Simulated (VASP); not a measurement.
Input of a VASP 6.6.1 run:

File INCAR:

```
SYSTEM = Mg3Si2N
PREC = Accurate
ENCUT = 600
EDIFF = 1E-6
ISMEAR = 0
SIGMA = 0.1
LREAL = .False.
LASPH = .True.
NELM = 60
ALGO = Normal
ISIF = 3
LWAVE = .False.
LCHARG = .False.
GGA = PE
IBRION = 2
NSW = 100
EDIFFG = -0.01
```

Contents of KPOINTS:

```
regular mesh
0
Gamma
  14 14 4
  0 0 0
```

POSCAR

```
Mg3Si2N
1.0
    2.8043877898      0.0000000000      0.0000000000
    0.0000000000      2.8043877898      0.0000000000
    0.0000000000      0.0000000000     11.1435105427
Mg Si N
3 2 1
Direct
    0.0000000000      0.0000000000      0.0000000000
    0.0000000000      0.0000000000      0.6106369393
    0.0000000000      0.0000000000      0.3893630607
    0.5000000000      0.5000000000      0.8110738573
    0.5000000000      0.5000000000      0.1889261427
    0.5000000000      0.5000000000      0.5000000000
```

Potentials or basis: VASP PAW PBE potentials, release 64 (Mg, Si, N).

The run is started by

```console
$ cat potpaw_PBE.64/Mg/POTCAR potpaw_PBE.64/Si/POTCAR potpaw_PBE.64/N/POTCAR > POTCAR
$ mpirun -np 1 vasp_std > vasp.out
```

(1) What does it give for the relaxed cell?

(2) Estimate the space group after relaxing (to 0.1 Å).

Answers

(1) a = 2.811 Å, b = 2.811 Å, c = 11.090 Å, α = 90.00°, β = 90.00°, γ = 90.00°.

(2) P4/mmm (No. 123).

Caveat: an odd number of electrons without spin polarisation forces a metal; a magnetic or distorted state may lie lower.

Cost: the PBE cell relaxation behind this (6 atoms in its input) took 4.1 min on one MPI rank of AMD EPYC 9R45 (Zen 5). The host was shared with other jobs.
